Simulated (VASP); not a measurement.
Here is a VASP 6.6.1 calculation.

Contents of INCAR:

```
PREC = Accurate ; ENCUT = 520
EDIFF = 1E-6 ; ISMEAR = 0
SIGMA = 0.05 ; LREAL = F
LASPH = T ; NELM = 150
ALGO = Normal ; ISIF = 2
LWAVE = F ; LCHARG = T
ISPIN = 2 ; MAGMOM = 2 0 0
LORBIT = 11 ; LMAXMIX = 6
GGA = PS ; LELF = T
LVHAR = T ; NBANDS = 30
```

KPOINTS

```
regular mesh
0
Gamma
  6 6 4
```

POSCAR

```
PaGePt
1.0
    4.0991133278      0.0000000000      0.0000000000
   -2.0495566639      3.5499362749      0.0000000000
    0.0000000000      0.0000000000      4.4145687967
Pa Pt Ge
1 1 1
Direct
    0.0000000000      0.0000000000      0.0000000000
    0.6666666667      0.3333333333      0.5000000000
    0.3333333333      0.6666666667      0.5000000000
```

Potentials or basis: VASP PAW PBE potentials, release 64 (Pa, Pt, Ge_d).

Run with:

```bash
$ cat potpaw_PBE.64/Pa/POTCAR potpaw_PBE.64/Pt/POTCAR potpaw_PBE.64/Ge_d/POTCAR > POTCAR
$ mpirun -np 1 vasp_std > vasp.out
```

Task: What does it give for the site moments?

Result: Pa +0.52; Pt +0.04; Ge +0.01 μB.

Task: What does it give for the net moment?

Result: 0.76 μB per cell.

Task: Estimate the pressure.

Result: -4.1 GPa.

Stress tensor (GPa, compression positive):
```
  3.13   0.00   0.00
  0.00   3.13   0.00
  0.00   0.00 -18.46
```

Caveat: the stress differs along the axes, from -18 to 3 GPa; the PAW data sets were made with another functional, which shifts forces and pressure a little.

The PBEsol single point behind this (3 atoms in its input) took 2.2 min on one MPI rank of Intel Xeon Platinum 8488C (Sapphire Rapids). The host was shared with other jobs, which can slow a run.
